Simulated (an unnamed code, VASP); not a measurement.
**One calculation of GaN, two programs**

The input POSCAR:

```
GaN
1.0
    3.1830984305      0.0000000000      0.0000000000
   -1.5915492153      2.7566441036      0.0000000000
    0.0000000000      0.0000000000      5.1835962350
Ga N
2 2
Direct
    0.3447815904      0.6666666667      0.9991101043
    0.6552184096      0.3333333333      0.4991101043
    0.4040191776      0.6666666667      0.3758898957
    0.5959808224      0.3333333333      0.8758898957
```

The input INCAR.step1:

```
  PREC = Accurate
  ENCUT = 520
  ISMEAR = 0
  SIGMA = 0.05
  LREAL = F
  LASPH = T
  NELM = 100
  NBANDS = 26
  GGA = PE
  ALGO = Normal
  EDIFF = 1E-4
  LWAVE = T
  LCHARG = F
```

File INCAR.step2:

```
  PREC = Accurate
  ENCUT = 520
  EDIFF = 1E-6
  ISMEAR = 0
  SIGMA = 0.05
  LREAL = F
  LASPH = T
  NELM = 100
  ALGO = Normal
  ISIF = 2
  LWAVE = F
  LCHARG = F
  METAGGA = R2SCAN
  LMIXTAU = T
  NBANDS = 26
  ISTART = 1
```

The input KPOINTS:

```
Automatic mesh
0
Gamma
  12 12 6
```

Input for the unnamed code:

```yaml
crystal:
  lattice:
    - [3.1830984305, 0.0, 0.0]
    - [-1.5915492153, 2.7566441036, 0.0]
    - [0.0, 0.0, 5.183596235]
  atoms:
    - { symbol: Ga, position: [0.3447815904, 0.6666666667, 0.9991101043] }
    - { symbol: Ga, position: [0.6552184096, 0.3333333333, 0.4991101043] }
    - { symbol: "N", position: [0.4040191776, 0.6666666667, 0.3758898957] }
    - { symbol: "N", position: [0.5959808224, 0.3333333333, 0.8758898957] }
basis:
  ecutwfc: 500
kpoints:
  mp_grid: { grid: [12, 12, 6] }
hamiltonian:
  xc: r2scan
scf:
  occupations: { method: gaussian, width: 0.05 }
output:
  forces: true
  stress: true
  eigenvalues: true
```

Change from the starting cell: mode 10 (563.9 1/cm) frozen in, largest displacement +0.225 Å.

Alike in both runs: task single point; functional r2SCAN; k mesh 12 × 12 × 6; occupations gaussian, width 0.05 eV; no spin polarisation.

|  | VASP | unnamed code |
| --- | --- | --- |
| version | VASP 6.6.1 | unnamed code |
| potentials or method | VASP PAW PBE potentials, release 64 (Ga_d, N), cutoff 520 eV | scalar-relativistic, plane waves, PAW |
| valence electrons in the cell | 36 | 36 |

The unnamed code gave:

| Property | Result |
| --- | --- |
| gap on the k mesh at the Fermi level (eV) | 2.18 |
| least direct gap on the mesh (eV) | 2.20 |
| pressure (GPa) | 8.6 |
| traceless stress, the component that is largest in VASP (GPa) | -19.51 |
| rms of the force components (eV/Å) | 2.476 |

**Question.** Which values does VASP return?

**Answer.** gap on the k mesh at the Fermi level (eV): 2.18; least direct gap on the mesh (eV): 2.20; pressure (GPa): 9.6; traceless stress, the component that is largest in VASP (GPa): -20.05; rms of the force components (eV/Å): 2.505.

VASP's potentials were made for PBE, not for r2SCAN. Atom by atom the forces differ by 0.032 eV/Å (rms over components). The functional is the same, so the differences come from potentials, cutoffs and numerics.

Run times:

- unnamed code: 68 s of wall time on 2 threads of an Intel Xeon at 2.5 GHz (Skylake/Cascade Lake), started by `dft run input.yaml --threads 2 --pin off --max-ram 5120MiB --backend cpu --events-out ev --progress --plain --runs-dir out`.

Each time is that of a single run on a host shared with other jobs, which can slow it. A run may also have computed things that aren't shown. The unnamed code was a development build.
